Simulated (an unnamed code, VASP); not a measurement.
**Co: VASP beside the unnamed code**

```
Co
1.0
     2.53615    0.00000    0.00000
    -1.26807    2.19637    0.00000
     0.00000    0.00000    4.14298
Co
2
Direct
  0.33333 0.66667 0.74014
  0.66667 0.33333 0.25986
```

Change from the starting cell: volume scaled by 1.06.

Alike in both runs: task single point; functional LDA; k mesh 12 × 12 × 7; occupations fermi-dirac, width 0.05 eV; collinear spin.

|  | VASP | unnamed code |
| --- | --- | --- |
| version | VASP 6.6.1 | unnamed code |
| potentials or method | VASP PAW LDA potentials, release 64 (Co), cutoff 520 eV | all-electron LAPW, scalar-relativistic |

```tsv
	VASP	unnamed code	unnamed code less VASP
gap on the k mesh at the Fermi level (eV)	none	none	-
pressure (GPa)	-27.1	-26.6	+0.46
traceless stress, the component that is largest in VASP (GPa)	-1.69	-1.64	+0.049
rms of the force components (eV/Å)	0.135	0.135	+0.0002
net moment per atom (μB)	1.61	1.64	+0.031
size of the moment on the site where the two differ most (μB)	1.62	1.69	+0.068
```

LDA's correlation is that of Perdew and Zunger in VASP and of Perdew and Wang (1992) in the unnamed code. Site moments also hang on the region over which each program counts them. Atom by atom the forces differ by 0.000 eV/Å (rms over components). A gap of «none» marks a metal or a gap that the smearing closes. The unnamed code ran all-electron here, and VASP with PAW potentials.

Time and hardware:

|  | VASP | unnamed code |
| --- | --- | --- |
| wall time | not given | 37 s |
| run on | 1 core | 2 threads |
| processor | AMD EPYC 7R13 (Zen 3) | Intel Xeon Platinum 8375C (Ice Lake) |
| launch command | `mpirun -np 1 vasp_std > vasp.out` | `dft run input.yaml --threads 2 --pin off --max-ram 6144MiB --backend cpu --events-out ev --progress --plain --runs-dir out` |

Each run was timed once on a shared host, so it is rough. A time includes anything else that the run computed. The unnamed code was a development build. These times show the scale of the cost.
